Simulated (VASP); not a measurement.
# SnAs (Fm-3m) in VASP: single point with LDA

Aim: the single point of SnAs with LDA.

All numbers are computed with VASP 6.6.1; they aren't measurements. Logs are shortened: lines on timing, memory, paths and dates and some standing lists are left out, and cuts for length are marked.

**1. The cell of the first run**

It takes space group Fm-3m (No. 225, cubic). The conventional cell has a = 5.669 Å, b = 5.669 Å, c = 5.669 Å, α = 90.00°, β = 90.00°, γ = 90.00°. Within 3.7 Å of Sn (site symmetry m-3m) lie 6 As at 2.83 Å. As (site symmetry m-3m) has 6 Sn at 2.83 Å within 3.7 Å.

**2. Single point, LDA**

POSCAR

```
SnAs
1.0
    0.0000000000      2.8344365182      2.8344365182
    2.8344365182      0.0000000000      2.8344365182
    2.8344365182      2.8344365182      0.0000000000
Sn As
1 1
Direct
    0.0000000000      0.0000000000      0.0000000000
    0.5000000000      0.5000000000      0.5000000000
```

INCAR.step1

```
SYSTEM = SnAs
PREC = Accurate
ENCUT = 400
EDIFF = 1E-6
ISMEAR = 0
SIGMA = 0.1
LREAL = .FALSE.
LASPH = .TRUE.
NELM = 120
ALGO = Normal
ISIF = 2
LWAVE = .FALSE.
LCHARG = .TRUE.
GGA = CA
NBANDS = 16
GGA_COMPAT = .FALSE.
NEDOS = 2001
LORBIT = 11
```

KPOINTS.step1

```
Automatic mesh
0
G
  12 12 12
  0 0 0
```

INCAR.step2

```
SYSTEM = SnAs
PREC = Accurate
ENCUT = 400
EDIFF = 1E-6
ISMEAR = -5
SIGMA = 0.1
LREAL = .FALSE.
LASPH = .TRUE.
NELM = 120
ALGO = Normal
ISIF = 2
LWAVE = .FALSE.
LCHARG = .FALSE.
GGA = CA
LORBIT = 11
NBANDS = 16
NEDOS = 2001
ICHARG = 11
GGA_COMPAT = .FALSE.
```

KPOINTS.step2

```
Automatic mesh
0
G
  18 18 18
  0 0 0
```

Potentials or basis: VASP PAW LDA potentials, release 64 (Sn_d, As).

The run is started by

```console
cat potpaw_LDA.64/Sn_d/POTCAR potpaw_LDA.64/As/POTCAR > POTCAR
cp INCAR.step1 INCAR
cp KPOINTS.step1 KPOINTS
mpirun -np 1 vasp_std > vasp.out
cp INCAR.step2 INCAR
cp KPOINTS.step2 KPOINTS
mpirun -np 1 vasp_std > vasp.out
```

OUTCAR:

```text
SYSTEM = SnAs
   PREC = Accurate
   ENCUT = 400
   EDIFF = 1E-6
   ISMEAR = -5
   LREAL = .FALSE.
   LASPH = .TRUE.
   NELM = 120
   ISIF = 2
   GGA = CA
   LORBIT = 11
   ICHARG = 11

 ion  position               nearest neighbor table
   1  0.000  0.000  0.000-   2 2.83   2 2.83   2 2.83   2 2.83   2 2.83   2 2.83
   2  0.500  0.500  0.500-   1 2.83   1 2.83   1 2.83   1 2.83   1 2.83   1 2.83

  LATTYP: Found a face centered cubic cell.
 ALAT       =     5.6688730364

  Lattice vectors:

 A1 = (   0.0000000000,   2.8344365182,   2.8344365182)
 A2 = (   2.8344365182,   0.0000000000,   2.8344365182)
 A3 = (   2.8344365182,   2.8344365182,   0.0000000000)

Analysis of symmetry for initial positions (statically):
=====================================================================
 Subroutine PRICEL returns:
 Original cell was already a primitive cell.

 Routine SETGRP: Setting up the symmetry group for a
 face centered cubic supercell.

 Subroutine GETGRP returns: Found 48 space group operations
 (whereof 48 operations were pure point group operations)
 out of a pool of 48 trial point group operations.

The static configuration has the point symmetry O_h .

Analysis of symmetry for dynamics (positions and initial velocities):
=====================================================================
 Subroutine PRICEL returns:
 Original cell was already a primitive cell.

 Routine SETGRP: Setting up the symmetry group for a
 face centered cubic supercell.

 Subroutine GETGRP returns: Found 48 space group operations
 (whereof 48 operations were pure point group operations)
 out of a pool of 48 trial point group operations.

The dynamic configuration has the point symmetry O_h .

 Subroutine INISYM returns: Found 48 space group operations
 (whereof 48 operations are pure point group operations),
 and found     1 'primitive' translations

----------------------------------------------------------------------------------------

                                     Primitive cell

  volume of cell :      45.5439

  direct lattice vectors                    reciprocal lattice vectors
     0.000000000  2.834436518  2.834436518    -0.176401905  0.176401905  0.176401905
     2.834436518  0.000000000  2.834436518     0.176401905 -0.176401905  0.176401905
     2.834436518  2.834436518  0.000000000     0.176401905  0.176401905 -0.176401905

  length of vectors
     4.008498566  4.008498566  4.008498566     0.305537061  0.305537061  0.305537061

  position of ions in fractional coordinates (direct lattice)
     0.000000000  0.000000000  0.000000000
     0.500000000  0.500000000  0.500000000

  ion indices of the primitive-cell ions
   primitive index   ion index
                 1           1
                 2           2

----------------------------------------------------------------------------------------

 KPOINTS: Automatic mesh

Automatic generation of k-mesh.
 Grid dimensions read from file:
 generate k-points for:   18   18   18

 Generating k-lattice:

  Cartesian coordinates                     Fractional coordinates (reciprocal lattice)
    -0.009800106  0.009800106  0.009800106     0.055555556  0.000000000  0.000000000
     0.009800106 -0.009800106  0.009800106     0.000000000  0.055555556  0.000000000
     0.009800106  0.009800106 -0.009800106     0.000000000  0.000000000  0.055555556

  Length of vectors
     0.016974281  0.016974281  0.016974281

  Shift w.r.t. Gamma in fractional coordinates (k-lattice)
     0.000000000  0.000000000  0.000000000

 TETIRR: Found    806 inequivalent tetrahedra from    34992

 Subroutine IBZKPT returns following result:
 ===========================================

 Found    195 irreducible k-points:

 Following reciprocal coordinates:
            Coordinates               Weight
  0.000000  0.000000  0.000000      1.000000
  0.055556  0.000000  0.000000      8.000000
  0.111111  0.000000  0.000000      8.000000
  0.166667  0.000000  0.000000      8.000000
  0.222222  0.000000  0.000000      8.000000
  0.277778  0.000000  0.000000      8.000000
[... 16 lines left out ...]
 -0.277778  0.055556  0.000000     24.000000
 -0.222222  0.055556  0.000000     24.000000
 [... further k-points ...]
   k-points           NKPTS =    195   k-points in BZ     NKDIM =    195   number of bands    NBANDS=     16
   number of dos      NEDOS =   2001   number of ions     NIONS =      2
   total plane-waves  NPLWV =  21952
   dimension x,y,z NGX =    28 NGY =   28 NGZ =   28
   dimension x,y,z NGXF=    56 NGYF=   56 NGZF=   56
   ions per type =               1   1
   NGX,Y,Z   is equivalent  to a cutoff of  11.61, 11.61, 11.61 a.u.
   NGXF,Y,Z  is equivalent  to a cutoff of  23.23, 23.23, 23.23 a.u.
 SYSTEM =  SnAs
   PREC   = accura    normal or accurate (medium, high low for compatibility)
   ISTART =      0    job   : 0-new  1-cont  2-samecut
   ICHARG =     11    charge: 1-file 2-atom 10-const
   ISPIN  =      1    spin polarized calculation?
   LNONCOLLINEAR =      F non collinear calculations
   LSORBIT =      F    spin-orbit coupling
   LASPH  =      T    aspherical Exc in radial PAW
   ENCUT  =  400.0 eV  29.40 Ry    5.42 a.u.   6.54  6.54  6.54*2*pi/ulx,y,z
   NELM   =    120;   NELMIN=  2; NELMDL=  0     # of ELM steps
   EDIFF  = 0.1E-05   stopping-criterion for ELM
   LREAL  =      F    real-space projection
   EDIFFG = 0.1E-04   stopping-criterion for IOM
   NSW    =      0    number of steps for IOM
   IBRION =     -1    ionic relax: 0-MD 1-quasi-New 2-CG
   NFREE  =      0    steps in history (QN), initial steepest desc. (CG)
   ISIF   =      2    stress and relaxation
   ISYM   =      2    0-nonsym 1-usesym 2-fastsym
   POTIM  = 0.5000    time-step for ionic-motion
   TEBEG  =    0.0;   TEEND  =   0.0 temperature during run
   PSTRESS=    0.0 pullay stress
   NELECT =      19.0000    total number of electrons
   NUPDOWN=      -1.0000    fix difference up-down
   EMIN   =  10.00;   EMAX   =-10.00  energy-range for DOS
   EFERMI =   0.00;   METHOD = LEGACY
   ISMEAR =    -5;   SIGMA  =   0.10  broadening in eV -4-tet -1-fermi 0-gaus
   EFERMI_NEDOS =   21; number of points for ismear=-14 and -15
   IALGO  =     38    algorithm
   IMIX   =      4    mixing-type and parameters
     AMIX     =   0.40;   BMIX     =  1.00
     AMIX_MAG =   1.60;   BMIX_MAG =  1.00
  volume/ion in A,a.u.               =      22.77       153.67
  Fermi-wavevector in a.u.,A,eV,Ry     =   1.223252  2.311611 20.359019  1.496346
  Thomas-Fermi vector in A             =   2.358370
   LORBIT       =     11    0 simple, 1 ext, 2 COOP (PROOUT), +10 PAW based schemes
   GGA     = CA    functional components
   LHFCALC =     F    Hartree Fock is set to
   AEXX    =    0.0000 exact exchange contribution
   IVDW    =     0    specifies the selected vdW correction
   LEPSILON=     F    determine dielectric tensor
   LRPA    =     F    only Hartree local field effects (RPA)
 non-spin polarized calculation
 Fermi weights with tetrahedron method with Bloechl corrections
  energy-cutoff  :      400.00
  volume of cell :       45.54
 maximum number of plane-waves:       869
 NGX is ok and might be reduce to    28

 number of electron      18.9999990 magnetization

 Free energy of the ion-electron system (eV)
  ---------------------------------------------------
  ext. energy  EPLUGINS =         0.00000000
  ---------------------------------------------------
  free energy    TOTEN  =       -10.06223255 eV

  energy without entropy =      -10.06223255  energy(sigma->0) =      -10.06223255

 E-fermi :   7.2738     XC(G=0): -10.6680

 val. band max:        7.2691874150   @ k =  -0.4444   0.2778   0.1111
 cond. band min:       7.2302558331   @ k =   0.3889   0.2222   0.1111
 fundamental gap:     -0.0389315819
 Fermi energy:         7.2737752906

 k-point     1 :       0.0000    0.0000    0.0000
  band No.  band energies     occupation
      1     -14.2329      2.00000
      2     -14.2329      2.00000
      3     -14.2136      2.00000
      4     -14.2136      2.00000
      5     -14.2136      2.00000
      6      -6.1579      2.00000
[... 8 lines left out ...]
     15      13.3419      0.00000
     16      13.3419      0.00000

 k-point     2 :       0.0556    0.0000    0.0000
  band No.  band energies     occupation
      1     -14.2332      2.00000
      2     -14.2332      2.00000
      3     -14.2135      2.00000
      4     -14.2130      2.00000
      5     -14.2130      2.00000
      6      -6.1197      2.00000
[... 8 lines left out ...]
     15      13.4500      0.00000
     16      13.4500      0.00000

 k-point     3 :       0.1111    0.0000    0.0000
  band No.  band energies     occupation
      1     -14.2343      2.00000
      2     -14.2343      2.00000
      3     -14.2132      2.00000
      4     -14.2112      2.00000
      5     -14.2112      2.00000
      6      -6.0056      2.00000
[... 8 lines left out ...]
     15      13.7044      0.00000
     16      13.7044      0.00000

 k-point     4 :       0.1667    0.0000    0.0000
  band No.  band energies     occupation
      1     -14.2361      2.00000
      2     -14.2361      2.00000
      3     -14.2127      2.00000
      4     -14.2081      2.00000
      5     -14.2081      2.00000
      6      -5.8173      2.00000
[... 8 lines left out ...]
     15      14.0912      0.00000
     16      14.0912      0.00000
[... 324 lines left out ...]
 k-point    22 :      -0.3333    0.0556    0.0000
  band No.  band energies     occupation
      1     -14.2462      2.00000
      2     -14.2447      2.00000
      3     -14.2106      2.00000
      4     -14.1952      2.00000
      5     -14.1932      2.00000
      6      -4.7012      2.00000
[... 8 lines left out ...]
     15      15.8254      0.00000
     16      17.1264      0.00000

 k-point    23 :      -0.2778    0.0556    0.0000
  band No.  band energies     occupation
      1     -14.2440      2.00000
      2     -14.2416      2.00000
      3     -14.2113      2.00000
      4     -14.1994      2.00000
      5     -14.1968      2.00000
      6      -5.0838      2.00000
[... 8 lines left out ...]
     15      15.0783      0.00000
     16      16.2874      0.00000

 k-point    24 :      -0.2222    0.0556    0.0000
  band No.  band energies     occupation
      1     -14.2413      2.00000
      2     -14.2385      2.00000
      3     -14.2120      2.00000
      4     -14.2037      2.00000
      5     -14.2009      2.00000
      6      -5.4245      2.00000
[... 8 lines left out ...]
     15      14.4537      0.00000
     16      15.5359      0.00000

 [... further k-points ...]

------------------------ aborting loop because EDIFF is reached ----------------------------------------

  FORCE on cell =-STRESS in cart. coord.  units (eV):
  Direction    XX          YY          ZZ          XY          YZ          ZX
  --------------------------------------------------------------------------------------
  -------------------------------------------------------------------------------------
  Total        0.1272663      0.1272663      0.1272663      0.0000000      0.0000000     -0.0000000
  in kB        4.4770690      4.4770690      4.4770690      0.0000000      0.0000000     -0.0000000
  external PRESSURE =       4.4770690 kB  Pullay stress =       0.0000000 kB

 VOLUME and BASIS-vectors are now :
 -----------------------------------------------------------------------------
  energy-cutoff  :      400.00
  volume of cell :       45.54
      direct lattice vectors                 reciprocal lattice vectors
     0.000000000  2.834436518  2.834436518    -0.176401905  0.176401905  0.176401905
     2.834436518  0.000000000  2.834436518     0.176401905 -0.176401905  0.176401905
     2.834436518  2.834436518  0.000000000     0.176401905  0.176401905 -0.176401905

 POSITION                                       TOTAL-FORCE (eV/Angst)
 -----------------------------------------------------------------------------------
      0.00000      0.00000      0.00000         0.000000     -0.000000      0.000000
      2.83444      2.83444      2.83444        -0.000000      0.000000     -0.000000
 -----------------------------------------------------------------------------------
    total drift:                               -0.000000      0.000000      0.000000

  FREE ENERGIE OF THE ION-ELECTRON SYSTEM (eV)
  ---------------------------------------------------
  free  energy   TOTEN  =       -10.0622325497 eV

  energy  without entropy=      -10.0622325497  energy(sigma->0) =      -10.06223255

 total charge

# of ion       s       p       d       tot
------------------------------------------
    1        1.240   0.984  10.018  12.242
    2        1.272   1.463   0.036   2.771
--------------------------------------------------
tot          2.512   2.447  10.054  15.013
```

Run time: 82 s. Hardware: 1 thread of Intel Xeon (Emerald Rapids), shared host; peak memory 0.22 GiB.

What came out:

- Valence electrons inside the program's atomic spheres: Sn 12.24; As 2.77

Caveat: spin-orbit coupling is left out, which moves the levels of the heavy elements; an odd number of electrons without spin polarisation forces a metal; a magnetic or distorted state may lie lower.
